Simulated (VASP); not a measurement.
# SiGe in VASP: a series of runs

SiGe is run at these levels: PBE+D3(BJ); tasks: single point.

Program: VASP 6.6.1. These are calculated values, not measurements. Logs are shortened: lines on timing, memory, paths and dates and some standing lists are left out, and cuts for length are marked.

## 1. The cell of the first run

The cell holds a slab with vacuum, 2 atoms: a = 3.926 Å, b = 3.926 Å, c = 28.000 Å, α = 90.00°, β = 90.00°, γ = 120.00°.

## 2. Single point, PBE+D3(BJ)

Contents of INCAR:

```
SYSTEM = SiGe
PREC     = Accurate       ! precision mode
ENCUT    = 410            ! plane-wave cutoff, eV
EDIFF    = 1E-6           ! SCF threshold, eV
ISMEAR   = 0              ! smearing method
SIGMA    = 0.1            ! smearing width, eV
LREAL    = .FALSE.        ! projectors in reciprocal space
LASPH    = .TRUE.         ! aspherical terms in the spheres
NELM     = 120            ! most SCF steps
ALGO     = Normal         ! electronic algorithm
ISIF     = 2              ! what is computed and relaxed
LWAVE    = .FALSE.        ! write WAVECAR
LCHARG   = .FALSE.        ! write CHGCAR
LDIPOL   = .TRUE.       
IDIPOL   = 3            
DIPOL    = 0.5 0.5 0.500
GGA      = PE             ! functional
IVDW     = 12             ! dispersion correction
NBANDS   = 16             ! bands
GGA_COMPAT= .FALSE.      
NELMDL   = -8
```

Contents of KPOINTS:

```
regular mesh
0
G
  12 12 1
  0 0 0
```

Contents of POSCAR:

```
SiGe
1.0
    3.9260000000      0.0000000000      0.0000000000
   -1.9630000000      3.4000157353      0.0000000000
    0.0000000000      0.0000000000     28.0000000000
Si Ge
1 1
Direct
    0.3333333333      0.6666666667      0.5025535714
    0.6666666667      0.3333333333      0.4974464286
```

Potentials or basis: VASP PAW PBE potentials, release 64 (Si, Ge_d).

Started as:

```console
cat potpaw_PBE.64/Si/POTCAR potpaw_PBE.64/Ge_d/POTCAR > POTCAR
mpirun -np 1 vasp_std > vasp.out
```

OUTCAR:

```text
SYSTEM = SiGe
   PREC = Accurate
   ENCUT = 410
   EDIFF = 1E-6
   ISMEAR = 0
   LREAL = .FALSE.
   LASPH = .TRUE.
   NELM = 120
   ISIF = 2
   GGA = PE
   IVDW = 12
   NELMDL = -8
 IVDW          = 12

 ion  position               nearest neighbor table
   1  0.333  0.667  0.503-   2 2.27   2 2.27   2 2.27
   2  0.667  0.333  0.497-   1 2.27   1 2.27   1 2.27

  LATTYP: Found a hexagonal cell.
 ALAT       =     3.9260000000
 C/A-ratio  =     7.1319409068

  Lattice vectors:

 A1 = (   3.9260000000,   0.0000000000,   0.0000000000)
 A2 = (  -1.9630000000,   3.4000157353,   0.0000000000)
 A3 = (   0.0000000000,   0.0000000000,  28.0000000000)

Analysis of symmetry for initial positions (statically):
=====================================================================
 Subroutine PRICEL returns:
 Original cell was already a primitive cell.

 Routine SETGRP: Setting up the symmetry group for a
 hexagonal supercell.

 Subroutine GETGRP returns: Found  6 space group operations
 (whereof  6 operations were pure point group operations)
 out of a pool of 24 trial point group operations.

The static configuration has the point symmetry C_3v.

Analysis of symmetry for dynamics (positions and initial velocities):
=====================================================================
 Subroutine PRICEL returns:
 Original cell was already a primitive cell.

 Routine SETGRP: Setting up the symmetry group for a
 hexagonal supercell.

 Subroutine GETGRP returns: Found  6 space group operations
 (whereof  6 operations were pure point group operations)
 out of a pool of 24 trial point group operations.

The dynamic configuration has the point symmetry C_3v.

 Subroutine INISYM returns: Found  6 space group operations
 (whereof  6 operations are pure point group operations),
 and found     1 'primitive' translations

----------------------------------------------------------------------------------------

                                     Primitive cell

  volume of cell :     373.7569

  direct lattice vectors                    reciprocal lattice vectors
     3.926000000  0.000000000  0.000000000     0.254712175  0.147058143  0.000000000
    -1.963000000  3.400015735  0.000000000     0.000000000  0.294116286  0.000000000
     0.000000000  0.000000000 28.000000000     0.000000000  0.000000000  0.035714286

  length of vectors
     3.926000000  3.926000000 28.000000000     0.294116286  0.294116286  0.035714286

  position of ions in fractional coordinates (direct lattice)
     0.333333333  0.666666667  0.502553571
     0.666666667  0.333333333  0.497446429

  ion indices of the primitive-cell ions
   primitive index   ion index
                 1           1
                 2           2

----------------------------------------------------------------------------------------

 KPOINTS: regular mesh

Automatic generation of k-mesh.
 Grid dimensions read from file:
 generate k-points for:   12   12    1

 Generating k-lattice:

  Cartesian coordinates                     Fractional coordinates (reciprocal lattice)
     0.021226015  0.012254845  0.000000000     0.083333333  0.000000000  0.000000000
     0.000000000  0.024509690  0.000000000     0.000000000  0.083333333  0.000000000
     0.000000000  0.000000000  0.035714286     0.000000000  0.000000000  1.000000000

  Length of vectors
     0.024509690  0.024509690  0.035714286

  Shift w.r.t. Gamma in fractional coordinates (k-lattice)
     0.000000000  0.000000000  0.000000000

 Subroutine IBZKPT returns following result:
 ===========================================

 Found     19 irreducible k-points:

 Following reciprocal coordinates:
            Coordinates               Weight
  0.000000  0.000000  0.000000      1.000000
  0.083333  0.000000  0.000000      6.000000
  0.166667  0.000000  0.000000      6.000000
  0.250000  0.000000  0.000000      6.000000
  0.333333  0.000000  0.000000      6.000000
  0.416667 -0.000000  0.000000      6.000000
[... 11 lines left out ...]
  0.333333  0.250000  0.000000     12.000000
  0.333333  0.333333  0.000000      2.000000
   k-points           NKPTS =     19   k-points in BZ     NKDIM =     19   number of bands    NBANDS=     16
   number of dos      NEDOS =    301   number of ions     NIONS =      2
   total plane-waves  NPLWV = 150528
   dimension x,y,z NGX =    28 NGY =   28 NGZ =  192
   dimension x,y,z NGXF=    56 NGYF=   56 NGZF=  384
   ions per type =               1   1
   NGX,Y,Z   is equivalent  to a cutoff of  11.86, 11.86, 11.40 a.u.
   NGXF,Y,Z  is equivalent  to a cutoff of  23.71, 23.71, 22.80 a.u.
 SYSTEM =  SiGe
   PREC   = accura    normal or accurate (medium, high low for compatibility)
   ISTART =      0    job   : 0-new  1-cont  2-samecut
   ICHARG =      2    charge: 1-file 2-atom 10-const
   ISPIN  =      1    spin polarized calculation?
   LNONCOLLINEAR =      F non collinear calculations
   LSORBIT =      F    spin-orbit coupling
   LASPH  =      T    aspherical Exc in radial PAW
   ENCUT  =  410.0 eV  30.13 Ry    5.49 a.u.   6.48  6.48 46.23*2*pi/ulx,y,z
   NELM   =    120;   NELMIN=  2; NELMDL= -8     # of ELM steps
   EDIFF  = 0.1E-05   stopping-criterion for ELM
   LREAL  =      F    real-space projection
   EDIFFG = 0.1E-04   stopping-criterion for IOM
   NSW    =      0    number of steps for IOM
   IBRION =     -1    ionic relax: 0-MD 1-quasi-New 2-CG
   NFREE  =      0    steps in history (QN), initial steepest desc. (CG)
   ISIF   =      2    stress and relaxation
   ISYM   =      2    0-nonsym 1-usesym 2-fastsym
   POTIM  = 0.5000    time-step for ionic-motion
   TEBEG  =    0.0;   TEEND  =   0.0 temperature during run
   PSTRESS=    0.0 pullay stress
   NELECT =      18.0000    total number of electrons
   NUPDOWN=      -1.0000    fix difference up-down
   EMIN   =  10.00;   EMAX   =-10.00  energy-range for DOS
   EFERMI =   0.00;   METHOD = LEGACY
   ISMEAR =     0;   SIGMA  =   0.10  broadening in eV -4-tet -1-fermi 0-gaus
   EFERMI_NEDOS =   21; number of points for ismear=-14 and -15
   IALGO  =     38    algorithm
   IMIX   =      4    mixing-type and parameters
     AMIX     =   0.40;   BMIX     =  1.00
     AMIX_MAG =   1.60;   BMIX_MAG =  1.00
  volume/ion in A,a.u.               =     186.88      1261.12
  Fermi-wavevector in a.u.,A,eV,Ry     =   0.595620  1.125559  4.826846  0.354763
  Thomas-Fermi vector in A             =   1.645654
   LORBIT       =      0    0 simple, 1 ext, 2 COOP (PROOUT), +10 PAW based schemes
   GGA     = PE    functional components
   LHFCALC =     F    Hartree Fock is set to
   AEXX    =    0.0000 exact exchange contribution
   IVDW    =    12    specifies the selected vdW correction
   LEPSILON=     F    determine dielectric tensor
   LRPA    =     F    only Hartree local field effects (RPA)
 non-spin polarized calculation
 Gauss-broadening in eV      SIGMA  =   0.10
  energy-cutoff  :      410.00
  volume of cell :      373.76
 maximum number of plane-waves:      7125
 NGX is ok and might be reduce to    28
   NGX = 13   NGY = 13   NGZ = 93

 dipolmoment           0.000000      0.000000     -0.000001 electrons x Angstroem

 number of electron      17.9999983 magnetization

 dipolmoment           0.000000      0.000000      0.002414 electrons x Angstroem

 Free energy of the ion-electron system (eV)
  ---------------------------------------------------
  ext. energy  EPLUGINS =         0.00000000
  ---------------------------------------------------
  free energy    TOTEN  =        -8.64805522 eV

  energy without entropy =       -8.64648835  energy(sigma->0) =       -8.64727179

 E-fermi :  -3.3191     XC(G=0):  -1.5895

 val. band max:       -3.3205016150   @ k =   0.3333   0.3333   0.0000
 cond. band min:      -3.3176118210   @ k =   0.3333   0.3333   0.0000
 fundamental gap:      0.0028897940
 Fermi energy:        -3.3190567180

 k-point     1 :       0.0000    0.0000    0.0000
  band No.  band energies     occupation
      1     -28.2004      2.00000
      2     -28.1868      2.00000
      3     -28.1868      2.00000
      4     -28.1580      2.00000
      5     -28.1580      2.00000
      6     -15.2852      2.00000
[... 8 lines left out ...]
     15       1.1728      0.00000
     16       1.5973      0.00000

 k-point     2 :       0.0833    0.0000    0.0000
  band No.  band energies     occupation
      1     -28.1999      2.00000
      2     -28.1868      2.00000
      3     -28.1860      2.00000
      4     -28.1582      2.00000
      5     -28.1580      2.00000
      6     -15.2063      2.00000
[... 8 lines left out ...]
     15       1.2621      0.00000
     16       1.6860      0.00000

 k-point     3 :       0.1667    0.0000    0.0000
  band No.  band energies     occupation
      1     -28.1987      2.00000
      2     -28.1869      2.00000
      3     -28.1841      2.00000
      4     -28.1589      2.00000
      5     -28.1582      2.00000
      6     -14.9715      2.00000
[... 8 lines left out ...]
     15       1.3202      0.00000
     16       1.5477      0.00000

 k-point     4 :       0.2500    0.0000    0.0000
  band No.  band energies     occupation
      1     -28.1974      2.00000
      2     -28.1868      2.00000
      3     -28.1815      2.00000
      4     -28.1597      2.00000
      5     -28.1583      2.00000
      6     -14.5877      2.00000
[... 8 lines left out ...]
     15       1.9594      0.00000
     16       1.9915      0.00000
[... 229 lines left out ...]
 k-point    17 :       0.2500    0.2500    0.0000
  band No.  band energies     occupation
      1     -28.1930      2.00000
      2     -28.1861      2.00000
      3     -28.1783      2.00000
      4     -28.1607      2.00000
      5     -28.1592      2.00000
      6     -13.3144      2.00000
[... 8 lines left out ...]
     15       3.4112      0.00000
     16       3.6096      0.00000

 k-point    18 :       0.3333    0.2500    0.0000
  band No.  band energies     occupation
      1     -28.1920      2.00000
      2     -28.1854      2.00000
      3     -28.1785      2.00000
      4     -28.1607      2.00000
      5     -28.1595      2.00000
      6     -12.7922      2.00000
[... 8 lines left out ...]
     15       4.1688      0.00000
     16       4.2709      0.00000

 k-point    19 :       0.3333    0.3333    0.0000
  band No.  band energies     occupation
      1     -28.1911      2.00000
      2     -28.1852      2.00000
      3     -28.1792      2.00000
      4     -28.1605      2.00000
      5     -28.1599      2.00000
      6     -12.4966      2.00000
[... 8 lines left out ...]
     15       3.9478      0.00000
     16       4.0946      0.00000

------------------------ aborting loop because EDIFF is reached ----------------------------------------

 vacuum level on the upper side and lower side of the slab       (xc-potential included)         0.007        -0.025

 Edisp (eV)   -0.34439

 E8    (eV) :    -0.1589

  FORCE on cell =-STRESS in cart. coord.  units (eV):
  Direction    XX          YY          ZZ          XY          YZ          ZX
  --------------------------------------------------------------------------------------
  -------------------------------------------------------------------------------------
  Total       0.70732     0.70732    -0.02341    -0.00000     0.00000    -0.00000
  in kB       3.03203     3.03203    -0.10034    -0.00000     0.00000    -0.00000
  external pressure =        1.99 kB  Pullay stress =        0.00 kB

 VOLUME and BASIS-vectors are now :
 -----------------------------------------------------------------------------
  energy-cutoff  :      410.00
  volume of cell :      373.76
      direct lattice vectors                 reciprocal lattice vectors
     3.926000000  0.000000000  0.000000000     0.254712175  0.147058143  0.000000000
    -1.963000000  3.400015735  0.000000000     0.000000000  0.294116286  0.000000000
     0.000000000  0.000000000 28.000000000     0.000000000  0.000000000  0.035714286

 POSITION                                       TOTAL-FORCE (eV/Angst)
 -----------------------------------------------------------------------------------
     -0.00000      2.26668     14.07150         0.000000     -0.000000      0.225497
      1.96300      1.13334     13.92850        -0.000000      0.000000     -0.225497
 -----------------------------------------------------------------------------------
    total drift:                               -0.000000     -0.000000      0.000076

  FREE ENERGIE OF THE ION-ELECTRON SYSTEM (eV)
  ---------------------------------------------------
  free  energy   TOTEN  =        -8.9924500292 eV

  energy  without entropy=       -8.9908831630  energy(sigma->0) =       -8.99166660

 vacuum level on the upper side and lower side of the slab         1.164         1.132
```

Run time: 2.8 min. Hardware: 1 thread of Intel Xeon 8481C, shared host; peak memory 0.42 GiB.

Results:

```
Free energy                : -8.9925 eV
Largest force              : 0.225 eV/Å
Band gap on the k mesh     : zero (filled and empty bands touch)
Dispersion energy per atom : -0.172 eV
```

Forces in eV/Å, atoms in the order of the input:
```
Si   0.000  0.000  0.225
Ge   0.000  0.000 -0.225
```

Levels at points of the mesh, in eV from the Fermi level:
```tsv
k point	band 6	band 7	band 8	band 9	band 10	band 11	band 12	band 13
(0.00, 0.00, 0.00)	-11.97	-3.18	-1.68	-1.68	0.50	2.95	2.95	3.05
(0.50, 0.00, 0.00)	-9.86	-7.90	-3.16	-1.03	0.67	0.76	5.90	6.42
```

## 3. Single point, PBE+D3(BJ)

This run uses another cell than the first one.

Contents of INCAR:

```
SYSTEM = SiGe
  PREC = Accurate
  ENCUT = 410
  EDIFF = 1E-6
  ISMEAR = 0
  SIGMA = 0.1
  LREAL = .FALSE.
  LASPH = .TRUE.
  NELM = 120
  ALGO = Normal
  ISIF = 2
  LWAVE = .FALSE.
  LCHARG = .FALSE.
  LDIPOL = .TRUE.
  IDIPOL = 3
  DIPOL = 0.5 0.5 0.500
  GGA = PE
  IVDW = 12
  NBANDS = 16
  GGA_COMPAT = .FALSE.
  NELMDL = -8
```

Contents of KPOINTS:

```
Automatic mesh
0
G
  12 12 1
  0 0 0
```

Contents of POSCAR:

```
SiGe
1.0
    4.0770000000      0.0000000000      0.0000000000
   -2.0385000000      3.5307855712      0.0000000000
    0.0000000000      0.0000000000     28.0000000000
Si Ge
1 1
Direct
    0.3333333333      0.6666666667      0.5127500000
    0.6666666667      0.3333333333      0.4872500000
```

Potentials or basis: VASP PAW PBE potentials, release 64 (Si, Ge_d).

Started as:

```console
cat potpaw_PBE.64/Si/POTCAR potpaw_PBE.64/Ge_d/POTCAR > POTCAR
mpirun -np 1 vasp_std > vasp.out
```

Wall time 2.7 min (1 thread of Intel Xeon 8481C, shared host); peak memory 0.43 GiB.

The run converged. Its results:

* Free energy: -8.9632 eV
* Largest force: 0.599 eV/Å
* Band gap on the k mesh: zero (filled and empty bands touch)
* Dispersion energy per atom: -0.159 eV

Forces on the atoms (eV/Å):
```
Si   0.000  0.000 -0.599
Ge   0.000  0.000  0.599
```

Levels at points of the mesh, in eV from the Fermi level:
```
           k point  band 7  band 8  band 9  band 10  band 11  band 12
(0.00, 0.00, 0.00)   -3.23   -0.56   -0.56     0.79     2.24     3.49
(0.50, 0.00, 0.00)   -6.75   -1.90   -1.06     0.63     1.58     5.29
```

## 4. Single point, PBE+D3(BJ)

Contents of INCAR:

```
PREC = Accurate
ENCUT = 410
EDIFF = 1E-6
ISMEAR = 0
SIGMA = 0.1
LREAL = False
LASPH = True
NELM = 120
ALGO = Normal
ISIF = 2
LWAVE = False
LCHARG = False
LDIPOL = True
IDIPOL = 3
DIPOL = 0.5 0.5 0.500
GGA = PE
IVDW = 12
NBANDS = 16
GGA_COMPAT = False
NELMDL = -8
```

Contents of KPOINTS:

```
regular mesh
0
Gamma
  12 12 1
```

Contents of POSCAR:

```
SiGe
1.0
    3.9260000000      0.0000000000      0.0000000000
   -1.9630000000      3.4000157353      0.0000000000
    0.0000000000      0.0000000000     28.0000000000
Si Ge
1 1
Direct
    0.3333333333      0.6666666667      0.5153035714
    0.6666666667      0.3333333333      0.4846964286
```

Started as:

```console
cat potpaw_PBE.64/Si/POTCAR potpaw_PBE.64/Ge_d/POTCAR > POTCAR
mpirun -np 1 vasp_std > vasp.out
```

Wall time 2.5 min (1 thread of Intel Xeon 8481C, shared host); peak memory 0.42 GiB.

It converged, with:

| Property | Result |
| --- | --- |
| Free energy | -8.9724 eV |
| Largest force | 1.070 eV/Å |
| Band gap on the k mesh | zero (bands 9 and 10 overlap by 0.08 eV) |
| Dispersion energy per atom | -0.172 eV |

Forces in eV/Å, atoms in the order of the input:
```
Si   0.000  0.000 -1.070
Ge   0.000  0.000  1.070
```

Levels at points of the mesh, in eV from the Fermi level:
| k point | band 5 | band 6 | band 7 | band 8 | band 9 | band 10 | band 11 | band 12 | band 13 | band 14 |
| --- | --- | --- | --- | --- | --- | --- | --- | --- | --- | --- |
| (0.00, 0.00, 0.00) | -23.95 | -10.63 | -3.51 | 0.02 | 0.02 | 1.80 | 2.04 | 3.97 | 3.97 | 4.26 |
| (0.50, 0.00, 0.00) | -23.94 | -8.55 | -6.60 | -1.51 | -1.18 | 0.50 | 2.11 | 5.07 | 6.31 | 6.38 |

## 5. Single point, PBE+D3(BJ)

This run uses another cell than the first one.

INCAR is that of step 4.

KPOINTS is that of step 4.

Contents of POSCAR:

```
SiGe
1.0
    3.7250000000      0.0000000000      0.0000000000
   -1.8625000000      3.2259446291      0.0000000000
    0.0000000000      0.0000000000     28.0000000000
Si Ge
1 1
Direct
    0.3333333333      0.6666666667      0.5127500000
    0.6666666667      0.3333333333      0.4872500000
```

Started as:

```console
cat potpaw_PBE.64/Si/POTCAR potpaw_PBE.64/Ge_d/POTCAR > POTCAR
mpirun -np 1 vasp_std > vasp.out
```

It took 1.9 min on 1 thread of Intel Xeon 8481C, shared host; peak memory 0.42 GiB.

It converged, with:

```
Free energy                : -8.9339 eV
Largest force              : 0.038 eV/Å
Band gap on the k mesh     : 0.03 eV
Dispersion energy per atom : -0.190 eV
```

Forces in eV/Å, atoms in the order of the input:
```
Si   0.000  0.000  0.038
Ge   0.000  0.000 -0.038
```

Levels at points of the mesh, in eV from the valence-band top:
```csv
k point,band 5,band 6,band 7,band 8,band 9,band 10,band 11,band 12,band 13,band 14
"(0.00, 0.00, 0.00)",-23.97,-11.60,-3.63,-0.08,-0.08,1.98,3.05,4.19,4.20,4.20
"(0.50, 0.00, 0.00)",-23.95,-9.14,-7.15,-1.88,-1.16,0.60,2.11,5.45,6.53,7.18
```

Caveat: semilocal functionals underestimate gaps, and a narrow one can read as zero.

## 6. The runs side by side

| cell | gap on the mesh (eV) | largest force (eV/Å) |
| --- | --- | --- |
| a = 3.926, b = 3.926, c = 28.000 Å, angles 90.0, 90.0, 120.0°, 2 atoms, atomic positions A | none | 0.23 |
| a = 4.077, b = 4.077, c = 28.000 Å, angles 90.0, 90.0, 120.0°, 2 atoms, atomic positions B | none | 0.60 |
| a = 3.926, b = 3.926, c = 28.000 Å, angles 90.0, 90.0, 120.0°, 2 atoms, atomic positions C | none | 1.07 |
| a = 3.725, b = 3.725, c = 28.000 Å, angles 90.0, 90.0, 120.0°, 2 atoms, atomic positions B | 0.03 | 0.04 |

Alike in all rows: task single point; level PBE+D3(BJ); potentials or basis VASP PAW PBE potentials, release 64 (Si, Ge_d); no spin polarisation; k mesh 12 × 12 × 1; cutoff (eV) 410; smearing gaussian 0.1 eV.

Caveats: semilocal functionals underestimate gaps, and a narrow one can read as zero (at least some runs).

Total energies depend on the potentials used, so only differences within one code and one set of settings carry meaning.

The gap in the log of VASP goes by the Fermi energy; the results here count the filled bands.